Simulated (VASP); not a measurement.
Runs of VASP 6.6.1 on InGaP2. It takes space group P-4m2 (No. 115, tetragonal). The conventional cell has a = 4.004 Å, b = 4.004 Å, c = 5.713 Å, α = 90.00°, β = 90.00°, γ = 90.00°. Ga (site symmetry -4m2) has 4 P at 2.39 Å within 3.2 Å. P (site symmetry 2mm) has 2 Ga at 2.39 Å and 2 In at 2.53 Å within 3.2 Å. In (site symmetry -4m2) has 4 P at 2.53 Å within 3.3 Å. 

| level | potentials or basis | k mesh | cutoff (eV) | gap on the mesh (eV) | pressure (GPa) | largest force (eV/Å) |
| --- | --- | --- | --- | --- | --- | --- |
| LDA | VASP PAW LDA potentials, release 64 (Ga_d, P, In_d) | 4 × 4 × 2 | 500 | 0.72 | -2.7 | 0.01 |
| PBE | VASP PAW PBE potentials, release 64 (Ga_d, P, In_d) | 6 × 6 × 4 | 500 | 0.92 | 2.0 | 0.01 |
| PBEsol | VASP PAW PBE potentials, release 64 (Ga_d, P, In_d) | 4 × 4 × 2 | 500 | (c) | -0.9 | 0.01 |
| r2SCAN | VASP PAW PBE potentials, release 64 (Ga_d, P, In_d) | 4 × 4 × 2 | 550 | (b) | (a) | 0.02 |
| PBEsol | VASP PAW PBE potentials, release 64 (Ga_d, P, In_d) | 2 × 2 × 2 | 500 | 0.78 | 0.8 | 0.32 |
| PBE | VASP PAW PBE potentials, release 64 (Ga_d, P, In_d) | 4 × 4 × 2 | 500 | 0.91 | 2.0 | 0.02 |
| PBE | VASP PAW PBE potentials, release 64 (Ga_d, P, In_d) | 4 × 4 × 4 | 500 | 0.91 | 2.0 | - |

Alike in all rows: task single point; no spin polarisation; cell as given; smearing gaussian 0.01 eV.

Problem. Estimate the missing entries.

Solution. (a) -0.1; (b) 1.35; (c) 0.83.

Caveats: some runs use coarse meshes; spin-orbit coupling is left out, which moves the levels of the heavy elements; the PAW data sets were made with another functional, which shifts forces and pressure a little (at least some runs); semilocal functionals underestimate gaps, and a narrow one can read as zero (at least some runs).

A k mesh can miss the band edges, and the runs leave out spin-orbit coupling on Ga, In.

Wall time of the runs with 4 atoms in the input: PBEsol single point (2 runs), 13 to 31 s each; PBE single point (3 runs), 19 to 69 s each; LDA single point, 24 s; r2SCAN single point, 96 s. They ran on one MPI rank of Intel Xeon 8481C. Launch command: `mpirun -np 1 vasp_std > vasp.out`. The times give a sense of scale, and aren't a controlled comparison. The hosts were shared with other jobs.
